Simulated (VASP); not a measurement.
# BiN (P-6m2) in VASP: further runs

The runs below take BiN through single point, relaxation of cell and atoms, with PBE.

Everything below comes from runs of VASP 6.6.1. Logs are shortened: lines on timing, memory, paths and dates and some standing lists are left out, and cuts for length are marked.

## Step 1: The cell of the first run

Symmetry: P-6m2, No. 187, hexagonal system. Conventional cell: a = 3.464 Å, b = 3.464 Å, c = 3.301 Å, α = 90.00°, β = 90.00°, γ = 120.00°. Bi (site symmetry -6m2) has 6 N at 2.59 Å and 8 Bi at 3.30 to 3.46 Å within 3.5 Å. Within 3.5 Å of N (site symmetry -6m2) lie 6 Bi at 2.59 Å and 8 N at 3.30 to 3.46 Å.

The cell was generated, and may not be a known phase.

## Step 2: Single point, PBE

INCAR

```
PREC = Accurate
ENCUT = 520
EDIFF = 1E-6
ISMEAR = 0
SIGMA = 0.1
LREAL = False
LASPH = True
NELM = 100
ALGO = Normal
ISIF = 2
LWAVE = False
LCHARG = False
GGA = PE
NBANDS = 17
```

KPOINTS

```
Automatic mesh
0
Gamma
  6 6 4
```

POSCAR

```
BiN
1.0
    3.4637891433      0.0000000034      0.0000000000
   -1.7318945746      2.9997293897      0.0000000000
    0.0000000000      0.0000000000      3.3006017693
Bi N
1 1
Direct
    0.0000000000      0.0000000000      0.5000000000
    0.6666666667      0.3333333333      0.0000000000
```

Potentials or basis: VASP PAW PBE potentials, release 64 (Bi_d, N).

Launch:

```bash
$ cat potpaw_PBE.64/Bi_d/POTCAR potpaw_PBE.64/N/POTCAR > POTCAR
$ mpirun -np 1 vasp_std > vasp.out
```

OUTCAR:

```text
PREC = Accurate
   ENCUT = 520
   EDIFF = 1E-6
   ISMEAR = 0
   LREAL = False
   LASPH = True
   NELM = 100
   ISIF = 2
   GGA = PE

 ion  position               nearest neighbor table
   1  0.000  0.000  0.500-   2 2.59   2 2.59   2 2.59   2 2.59   2 2.59   2 2.59
   2  0.667  0.333  0.000-   1 2.59   1 2.59   1 2.59   1 2.59   1 2.59   1 2.59

  LATTYP: Found a hexagonal cell.
 ALAT       =     3.4637891433
 C/A-ratio  =     0.9528876132

  Lattice vectors:

 A1 = (   3.4637891433,   0.0000000034,   0.0000000000)
 A2 = (  -1.7318945746,   2.9997293897,   0.0000000000)
 A3 = (   0.0000000000,   0.0000000000,   3.3006017693)

Analysis of symmetry for initial positions (statically):
=====================================================================
 Subroutine PRICEL returns:
 Original cell was already a primitive cell.

 Routine SETGRP: Setting up the symmetry group for a
 hexagonal supercell.

 Subroutine GETGRP returns: Found 12 space group operations
 (whereof 12 operations were pure point group operations)
 out of a pool of 24 trial point group operations.

The static configuration has the point symmetry D_3h.

Analysis of symmetry for dynamics (positions and initial velocities):
=====================================================================
 Subroutine PRICEL returns:
 Original cell was already a primitive cell.

 Routine SETGRP: Setting up the symmetry group for a
 hexagonal supercell.

 Subroutine GETGRP returns: Found 12 space group operations
 (whereof 12 operations were pure point group operations)
 out of a pool of 24 trial point group operations.

The dynamic configuration has the point symmetry D_3h.

 Subroutine INISYM returns: Found 12 space group operations
 (whereof 12 operations are pure point group operations),
 and found     1 'primitive' translations

----------------------------------------------------------------------------------------

                                     Primitive cell

  volume of cell :      34.2947

  direct lattice vectors                    reciprocal lattice vectors
     3.463789143  0.000000003  0.000000000     0.288701176  0.166681702  0.000000000
    -1.731894575  2.999729390  0.000000000    -0.000000000  0.333363404  0.000000000
     0.000000000  0.000000000  3.300601769     0.000000000  0.000000000  0.302975054

  length of vectors
     3.463789143  3.463789143  3.300601769     0.333363404  0.333363404  0.302975054

  position of ions in fractional coordinates (direct lattice)
     0.000000000  0.000000000  0.500000000
     0.666666667  0.333333333  0.000000000

  ion indices of the primitive-cell ions
   primitive index   ion index
                 1           1
                 2           2

----------------------------------------------------------------------------------------

 KPOINTS: Automatic mesh

Automatic generation of k-mesh.
 Grid dimensions read from file:
 generate k-points for:    6    6    4

 Generating k-lattice:

  Cartesian coordinates                     Fractional coordinates (reciprocal lattice)
     0.048116863  0.027780284  0.000000000     0.166666667  0.000000000  0.000000000
    -0.000000000  0.055560567  0.000000000     0.000000000  0.166666667  0.000000000
     0.000000000  0.000000000  0.075743764     0.000000000  0.000000000  0.250000000

  Length of vectors
     0.055560567  0.055560567  0.075743764

  Shift w.r.t. Gamma in fractional coordinates (k-lattice)
     0.000000000  0.000000000  0.000000000

 Subroutine IBZKPT returns following result:
 ===========================================

 Found     21 irreducible k-points:

 Following reciprocal coordinates:
            Coordinates               Weight
  0.000000  0.000000  0.000000      1.000000
  0.166667 -0.000000  0.000000      6.000000
  0.333333  0.000000  0.000000      6.000000
  0.500000  0.000000  0.000000      3.000000
  0.166667  0.166667  0.000000      6.000000
  0.333333  0.166667  0.000000     12.000000
[... 13 lines left out ...]
  0.333333  0.166667  0.500000     12.000000
  0.333333  0.333333  0.500000      2.000000
   k-points           NKPTS =     21   k-points in BZ     NKDIM =     21   number of bands    NBANDS=     17
   number of dos      NEDOS =    301   number of ions     NIONS =      2
   total plane-waves  NPLWV =  21952
   dimension x,y,z NGX =    28 NGY =   28 NGZ =   28
   dimension x,y,z NGXF=    56 NGYF=   56 NGZF=   56
   ions per type =               1   1
   NGX,Y,Z   is equivalent  to a cutoff of  13.44, 13.44, 14.10 a.u.
   NGXF,Y,Z  is equivalent  to a cutoff of  26.88, 26.88, 28.21 a.u.
 SYSTEM =  unknown system
   PREC   = accura    normal or accurate (medium, high low for compatibility)
   ISTART =      0    job   : 0-new  1-cont  2-samecut
   ICHARG =      2    charge: 1-file 2-atom 10-const
   ISPIN  =      1    spin polarized calculation?
   LNONCOLLINEAR =      F non collinear calculations
   LSORBIT =      F    spin-orbit coupling
   LASPH  =      T    aspherical Exc in radial PAW
   ENCUT  =  520.0 eV  38.22 Ry    6.18 a.u.   6.44  6.44  6.14*2*pi/ulx,y,z
   NELM   =    100;   NELMIN=  2; NELMDL= -5     # of ELM steps
   EDIFF  = 0.1E-05   stopping-criterion for ELM
   LREAL  =      F    real-space projection
   EDIFFG = 0.1E-04   stopping-criterion for IOM
   NSW    =      0    number of steps for IOM
   IBRION =     -1    ionic relax: 0-MD 1-quasi-New 2-CG
   NFREE  =      0    steps in history (QN), initial steepest desc. (CG)
   ISIF   =      2    stress and relaxation
   ISYM   =      2    0-nonsym 1-usesym 2-fastsym
   POTIM  = 0.5000    time-step for ionic-motion
   TEBEG  =    0.0;   TEEND  =   0.0 temperature during run
   PSTRESS=    0.0 pullay stress
   NELECT =      20.0000    total number of electrons
   NUPDOWN=      -1.0000    fix difference up-down
   EMIN   =  10.00;   EMAX   =-10.00  energy-range for DOS
   EFERMI =   0.00;   METHOD = LEGACY
   ISMEAR =     0;   SIGMA  =   0.10  broadening in eV -4-tet -1-fermi 0-gaus
   EFERMI_NEDOS =   21; number of points for ismear=-14 and -15
   IALGO  =     38    algorithm
   IMIX   =      4    mixing-type and parameters
     AMIX     =   0.40;   BMIX     =  1.00
     AMIX_MAG =   1.60;   BMIX_MAG =  1.00
  volume/ion in A,a.u.               =      17.15       115.72
  Fermi-wavevector in a.u.,A,eV,Ry     =   1.367758  2.584688 25.453263  1.870762
  Thomas-Fermi vector in A             =   2.493782
   LORBIT       =      0    0 simple, 1 ext, 2 COOP (PROOUT), +10 PAW based schemes
   GGA     = PE    functional components
   LHFCALC =     F    Hartree Fock is set to
   AEXX    =    0.0000 exact exchange contribution
   IVDW    =     0    specifies the selected vdW correction
   LEPSILON=     F    determine dielectric tensor
   LRPA    =     F    only Hartree local field effects (RPA)
 non-spin polarized calculation
 Gauss-broadening in eV      SIGMA  =   0.10
  energy-cutoff  :      520.00
  volume of cell :       34.29
 maximum number of plane-waves:       936
 NGX is ok and might be reduce to    28

 number of electron      20.0000006 magnetization

 Free energy of the ion-electron system (eV)
  ---------------------------------------------------
  ext. energy  EPLUGINS =         0.00000000
  ---------------------------------------------------
  free energy    TOTEN  =       -10.27077567 eV

  energy without entropy =      -10.26028249  energy(sigma->0) =      -10.26552908

 E-fermi :   8.2254     XC(G=0): -11.1793

 val. band max:        8.1876339262   @ k =   0.1667  -0.0000   0.2500
 cond. band min:       8.2327066336   @ k =   0.3333   0.1667   0.5000
 fundamental gap:      0.0450727074
 Fermi energy:         8.2254435100

 k-point     1 :       0.0000    0.0000    0.0000
  band No.  band energies     occupation
      1     -14.7574      2.00000
      2     -14.6419      2.00000
      3     -14.6419      2.00000
      4     -14.4504      2.00000
      5     -14.4504      2.00000
      6      -7.7060      2.00000
[... 9 lines left out ...]
     16      22.2880      0.00000
     17      22.2880      0.00000

 k-point     2 :       0.1667   -0.0000    0.0000
  band No.  band energies     occupation
      1     -14.7394      2.00000
      2     -14.6480      2.00000
      3     -14.6020      2.00000
      4     -14.4692      2.00000
      5     -14.4546      2.00000
      6      -7.3205      2.00000
[... 9 lines left out ...]
     16      22.0493      0.00000
     17      22.2258      0.00000

 k-point     3 :       0.3333    0.0000    0.0000
  band No.  band energies     occupation
      1     -14.7287      2.00000
      2     -14.6365      2.00000
      3     -14.5208      2.00000
      4     -14.5063      2.00000
      5     -14.4628      2.00000
      6      -6.2665      2.00000
[... 9 lines left out ...]
     16      23.0534      0.00000
     17      23.0734      0.00000

 k-point     4 :       0.5000    0.0000    0.0000
  band No.  band energies     occupation
      1     -14.7357      2.00000
      2     -14.6194      2.00000
      3     -14.5247      2.00000
      4     -14.4796      2.00000
      5     -14.4669      2.00000
      6      -5.3648      2.00000
[... 9 lines left out ...]
     16      22.2017      0.00000
     17      23.1557      0.00000

 k-point     5 :       0.1667    0.1667    0.0000
  band No.  band energies     occupation
      1     -14.7120      2.00000
      2     -14.6515      2.00000
      3     -14.5486      2.00000
      4     -14.4936      2.00000
      5     -14.4642      2.00000
      6      -6.5920      2.00000
[... 9 lines left out ...]
     16      21.9412      0.00000
     17      23.0633      0.00000

 k-point     6 :       0.3333    0.1667    0.0000
  band No.  band energies     occupation
      1     -14.6994      2.00000
      2     -14.6247      2.00000
      3     -14.5154      2.00000
      4     -14.5115      2.00000
      5     -14.4763      2.00000
      6      -5.4510      2.00000
[... 9 lines left out ...]
     16      21.4556      0.00000
     17      23.2745      0.00000

 k-point     7 :       0.3333    0.3333    0.0000
  band No.  band energies     occupation
      1     -14.6664      2.00000
      2     -14.5855      2.00000
      3     -14.5593      2.00000
      4     -14.5074      2.00000
      5     -14.4956      2.00000
      6      -4.8774      2.00000
[... 9 lines left out ...]
     16      20.4920      0.00000
     17      20.5540      0.00000

 k-point     8 :       0.0000    0.0000    0.2500
  band No.  band energies     occupation
      1     -14.6411      2.00000
      2     -14.6350      2.00000
      3     -14.6350      2.00000
      4     -14.4907      2.00000
      5     -14.4907      2.00000
      6      -6.9358      2.00000
[... 9 lines left out ...]
     16      20.8298      0.00000
     17      20.8298      0.00000
[... 143 lines left out ...]
      1     -14.6365      2.00000
      2     -14.5896      2.00000
      3     -14.5650      2.00000
      4     -14.5370      2.00000
      5     -14.4969      2.00000
      6      -5.0486      2.00000
[... 9 lines left out ...]
     16      21.5516      0.00000
     17      22.1902      0.00000

 k-point    17 :       0.3333    0.0000    0.5000
  band No.  band energies     occupation
      1     -14.6608      2.00000
      2     -14.6314      2.00000
      3     -14.5497      2.00000
      4     -14.5119      2.00000
      5     -14.4335      2.00000
      6      -4.4818      2.00000
[... 9 lines left out ...]
     16      23.2205      0.00000
     17      25.1828      0.00000

 k-point    18 :       0.5000    0.0000    0.5000
  band No.  band energies     occupation
      1     -14.6743      2.00000
      2     -14.6636      2.00000
      3     -14.5561      2.00000
      4     -14.4724      2.00000
      5     -14.4012      2.00000
      6      -4.1548      2.00000
[... 9 lines left out ...]
     16      24.3940      0.00000
     17      26.1789      0.00000

 k-point    19 :       0.1667    0.1667    0.5000
  band No.  band energies     occupation
      1     -14.6321      2.00000
      2     -14.6094      2.00000
      3     -14.5574      2.00000
      4     -14.5523      2.00000
      5     -14.4463      2.00000
      6      -4.6345      2.00000
[... 9 lines left out ...]
     16      22.5812      0.00000
     17      22.6327      0.00000

 k-point    20 :       0.3333    0.1667    0.5000
  band No.  band energies     occupation
      1     -14.6485      2.00000
      2     -14.6318      2.00000
      3     -14.5714      2.00000
      4     -14.5091      2.00000
      5     -14.4083      2.00000
      6      -4.1635      2.00000
[... 9 lines left out ...]
     16      23.3301      0.00000
     17      24.7015      0.00000

 k-point    21 :       0.3333    0.3333    0.5000
  band No.  band energies     occupation
      1     -14.6414      2.00000
      2     -14.5979      2.00000
      3     -14.5612      2.00000
      4     -14.5505      2.00000
      5     -14.4101      2.00000
      6      -3.9977      2.00000
[... 9 lines left out ...]
     16      23.2707      0.00000
     17      24.0616      0.00000

------------------------ aborting loop because EDIFF is reached ----------------------------------------

  FORCE on cell =-STRESS in cart. coord.  units (eV):
  Direction    XX          YY          ZZ          XY          YZ          ZX
  --------------------------------------------------------------------------------------
  -------------------------------------------------------------------------------------
  Total        0.0209039      0.0209039     -0.0049326     -0.0000000      0.0000000     -0.0000000
  in kB        0.9765899      0.9765899     -0.2304404     -0.0000000      0.0000000     -0.0000000
  external PRESSURE =       0.5742464 kB  Pullay stress =       0.0000000 kB

 VOLUME and BASIS-vectors are now :
 -----------------------------------------------------------------------------
  energy-cutoff  :      520.00
  volume of cell :       34.29
      direct lattice vectors                 reciprocal lattice vectors
     3.463789143  0.000000003  0.000000000     0.288701176  0.166681702  0.000000000
    -1.731894575  2.999729390  0.000000000    -0.000000000  0.333363404  0.000000000
     0.000000000  0.000000000  3.300601769     0.000000000  0.000000000  0.302975054

 POSITION                                       TOTAL-FORCE (eV/Angst)
 -----------------------------------------------------------------------------------
      0.00000      0.00000      1.65030        -0.000000      0.000000      0.000000
      1.73189      0.99991      0.00000         0.000000     -0.000000      0.000000
 -----------------------------------------------------------------------------------
    total drift:                               -0.000000      0.000000      0.000000

  FREE ENERGIE OF THE ION-ELECTRON SYSTEM (eV)
  ---------------------------------------------------
  free  energy   TOTEN  =       -10.2707756715 eV

  energy  without entropy=      -10.2602824892  energy(sigma->0) =      -10.26552908
```

Run time: 7.4 s. Hardware: 1 thread of Intel Xeon 6975P-C (Granite Rapids), shared host; peak memory 0.16 GiB.

What came out:

* Free energy: -10.2708 eV
* Pressure: 0.1 GPa
* Band gap on the k mesh: zero (bands 10 and 11 overlap by 2.59 eV)

Stress tensor (GPa, compression positive):
```
 0.10  0.00  0.00
 0.00  0.10  0.00
 0.00  0.00 -0.02
```

Caveat: the k points lie up to 0.48 Å⁻¹ apart, too coarse for converged energies and pressures of a metal; spin-orbit coupling is left out, which moves the levels of the heavy elements.

(Part 1 of 2 ends here.)

The gap in the log of VASP goes by the Fermi energy; the results here count the filled bands.